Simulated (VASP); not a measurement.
A run of VASP 6.6.1:

Contents of INCAR:

```
ALGO = Normal ; EDIFF = 1E-6
ENCUT = 600 ; GGA = PS
GGA_COMPAT = False ; ISIF = 2
ISMEAR = 0 ; LASPH = True
LCHARG = False ; LREAL = False
LWAVE = False ; NBANDS = 21
NELM = 120 ; PREC = Accurate
SIGMA = 0.05
```

KPOINTS

```
k-points
0
Gamma
  4 4 4
```

The input POSCAR:

```
Mg3PbS
1.0
    5.0428151684      0.0000000000      0.0000000000
    0.0000000000      5.0428151684      0.0000000000
    0.0000000000      0.0000000000      5.0428151684
Pb S Mg
1 1 3
Direct
    0.0000000000      0.0000000000      0.0000000000
    0.5000000000      0.5000000000      0.5000000000
    0.5000000000      0.5000000000      0.0000000000
    0.5000000000      0.0000000000      0.5000000000
    0.0000000000      0.5000000000      0.5000000000
```

Potentials or basis: VASP PAW PBE potentials, release 64 (Pb_d, S, Mg).

The run is started by

```sh
$ cat potpaw_PBE.64/Pb_d/POTCAR potpaw_PBE.64/S/POTCAR potpaw_PBE.64/Mg/POTCAR > POTCAR
$ mpirun -np 1 vasp_std > vasp.out
```

Hardware: 1 thread of Intel Xeon 8481C, on a shared host.

Task: How long does it take, and how much memory?

Result: It took 45 s on 1 thread of Intel Xeon 8481C, on a shared host, peak memory 0.26 GiB. Counts: scf iterations 14, k points 10.
